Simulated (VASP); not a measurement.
Here is a VASP 6.6.1 calculation.

Contents of INCAR:

```
SYSTEM = Er
PREC = Accurate
ENCUT = 600
EDIFF = 1E-6
ISMEAR = -1
SIGMA = 0.05
LREAL = .FALSE.
LASPH = .TRUE.
NELM = 200
ALGO = Normal
ISIF = 2
LWAVE = .FALSE.
LCHARG = .FALSE.
GGA = PS
NBANDS = 17
GGA_COMPAT = .FALSE.
LMAXMIX = 6
```

KPOINTS

```
regular mesh
0
G
  12 12 12
  0 0 0
```

POSCAR

```
Er
1.0
   -1.9512062825      1.9512062825      1.9512062825
    1.9512062825     -1.9512062825      1.9512062825
    1.9512062825      1.9512062825     -1.9512062825
Er
1
Direct
    0.0000000000      0.0000000000      0.0000000000
```

Potentials or basis: VASP PAW PBE potentials, release 64 (Er).

Command:

```console
$ cat potpaw_PBE.64/Er/POTCAR > POTCAR
$ mpirun -np 1 vasp_std > vasp.out
```

(1) Predict the band gap on the k mesh.

(2) What does it give for the pressure?

## Answers

(1) zero (bands 11 and 12 overlap by 0.06 eV).

(2) 1.0 GPa.

Caveat: the PAW data sets were made with another functional, which shifts forces and pressure a little; spin-orbit coupling is left out, which moves the levels of the heavy elements; semilocal functionals describe open f shells poorly, which spoils levels, moments and volumes.

Timing: the PBEsol single point behind this took 58 s on one MPI rank of Intel Xeon 8481C. The host was shared, so the time is rough.
